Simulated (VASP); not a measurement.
MgTl: single point with LDA

The system is MgTl.

```
Mg Tl
1.0
     3.60365    0.00000    0.00000
     0.00000    3.60365    0.00000
     0.00000    0.00000    3.60365
Mg Tl
1 1
Direct
  0.00000 0.00000 0.00000
  0.50000 0.50000 0.50000
```

```json
{
  "Program": "VASP 6.6.1",
  "Task": "single point",
  "Functional": "LDA",
  "Potentials or basis": "VASP PAW LDA potentials, release 64 (Mg, Tl_d)",
  "Cutoff": "600 eV",
  "k mesh": "8 × 8 × 8",
  "Occupations": "methfessel-paxton, width 0.15 eV",
  "Spin": "no spin polarisation"
}
```

| Property | Result |
| --- | --- |
| Pressure | -1.7 GPa |
| Band gap on the k mesh | zero (an odd number of electrons rules out a gap without spin polarisation) |

Levels at points of the mesh, in eV from the Fermi level:
| k point | band 4 | band 5 | band 6 | band 7 | band 8 | band 9 | band 10 | band 11 | band 12 | band 13 |
| --- | --- | --- | --- | --- | --- | --- | --- | --- | --- | --- |
| (0.00, 0.00, 0.00) | -11.44 | -11.44 | -9.74 | 2.46 | 2.46 | 2.46 | 3.59 | 5.44 | 5.44 | 13.81 |
| (0.50, 0.00, 0.00) | -11.54 | -11.42 | -7.45 | -4.95 | 4.73 | 4.73 | 6.16 | 6.18 | 7.22 | 7.22 |
| (0.50, 0.50, 0.00) | -11.56 | -11.23 | -5.50 | -2.61 | -2.61 | -0.20 | 7.35 | 8.24 | 8.85 | 8.85 |
| (0.50, 0.50, 0.50) | -11.22 | -11.22 | -3.62 | -0.30 | -0.30 | -0.30 | 2.18 | 2.18 | 2.18 | 2.18 |

Run time: 38 s on 1 thread of Intel(R) Xeon(R) Processor (Emerald Rapids), on a shared host, peak memory 0.17 GiB.

Caveat: spin-orbit coupling is left out, which moves the levels of the heavy elements.
